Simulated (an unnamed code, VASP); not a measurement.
## One calculation of Sb, two programs

INCAR

```
SYSTEM = Sb
PREC     = Accurate       ! precision mode
ENCUT    = 600            ! plane-wave cutoff, eV
EDIFF    = 1E-7           ! SCF threshold, eV
ISMEAR   = -1             ! smearing method
SIGMA    = 0.05           ! smearing width, eV
LREAL    = .False.        ! projectors in reciprocal space
LASPH    = .True.         ! aspherical terms in the spheres
NELM     = 60             ! most SCF steps
ALGO     = Normal         ! electronic algorithm
ISIF     = 3              ! what is computed and relaxed
LWAVE    = .False.        ! write WAVECAR
LCHARG   = .False.        ! write CHGCAR
GGA      = PS             ! functional
IBRION   = 2              ! ionic algorithm
NSW      = 80             ! ionic steps
EDIFFG   = -0.01          ! ionic threshold
```

The input KPOINTS:

```
Automatic mesh
0
Gamma
  7 7 7
  0 0 0
```

Contents of POSCAR:

```
Sb
1.0
   -4.0300106443      4.0300106443      2.0254867038
    4.0300106443     -4.0300106443      2.0254867038
    4.0300106443      4.0300106443     -2.0254867038
Sb
4
Direct
    0.6512630600      0.1512630600      0.8025261200
    0.1512630600      0.3487369400      0.5000000000
    0.3487369400      0.8487369400      0.1974738800
    0.8487369400      0.6512630600      0.5000000000
```

File input.yaml:

```yaml
crystal:
  lattice:
    - [-4.0300106443, 4.0300106443, 2.0254867038]
    - [4.0300106443, -4.0300106443, 2.0254867038]
    - [4.0300106443, 4.0300106443, -2.0254867038]
  atoms:
    - { symbol: Sb, position: [0.65126306, 0.15126306, 0.80252612] }
    - { symbol: Sb, position: [0.15126306, 0.34873694, 0.5] }
    - { symbol: Sb, position: [0.34873694, 0.84873694, 0.19747388] }
    - { symbol: Sb, position: [0.84873694, 0.65126306, 0.5] }
kpoints:
  mp_grid: { grid: [7, 7, 7] }
scf:
  occupations: { method: fermi_dirac, width: 0.05 }
hamiltonian:
  xc: pbesol
  pseudopotentials: { kind: all_electron, lapw: { basis_error: 0.002 } }
output:
  forces: true
  stress: true
relax:
  f_tol: 0.01
  max_steps: 60
  cell: {}
```

Alike in both runs: task relaxation of cell and atoms; functional PBEsol; k mesh 7 × 7 × 7; occupations fermi-dirac, width 0.05 eV; no spin polarisation.

|  | VASP | unnamed code |
| --- | --- | --- |
| version | VASP 6.6.1 | unnamed code |
| potentials or method | VASP PAW PBE potentials, release 64 (Sb), cutoff 600 eV | all-electron LAPW, scalar-relativistic |

VASP gave:

| Item | Value |
| --- | --- |
| relaxed volume (Å³/atom) | 32.37 |
| relaxed length of the cell vector where the two differ most in proportion (Å) | 5.997 |

Question: Estimate the unnamed code's values.

Answer: Relaxed volume (Å³/atom): 32.33; relaxed length of the cell vector where the two differ most in proportion (Å): 5.996.

VASP's potentials were made for PBE, not for PBEsol. The unnamed code ran all-electron here, and VASP with PAW potentials.

Neither program's run includes spin-orbit coupling.

How long it took:

- unnamed code: 58 s of wall time on 2 threads of an Arm Neoverse V2, started by `dft run input.yaml --threads 2 --pin off --max-ram 8192MiB --backend cpu --events-out ev --progress --plain --runs-dir out`.

Each time is that of a single run on a shared host, so it is rough. The unnamed code's time covers its whole relaxation, of 5 steps. The unnamed code was a development build. These times show the scale of the cost.
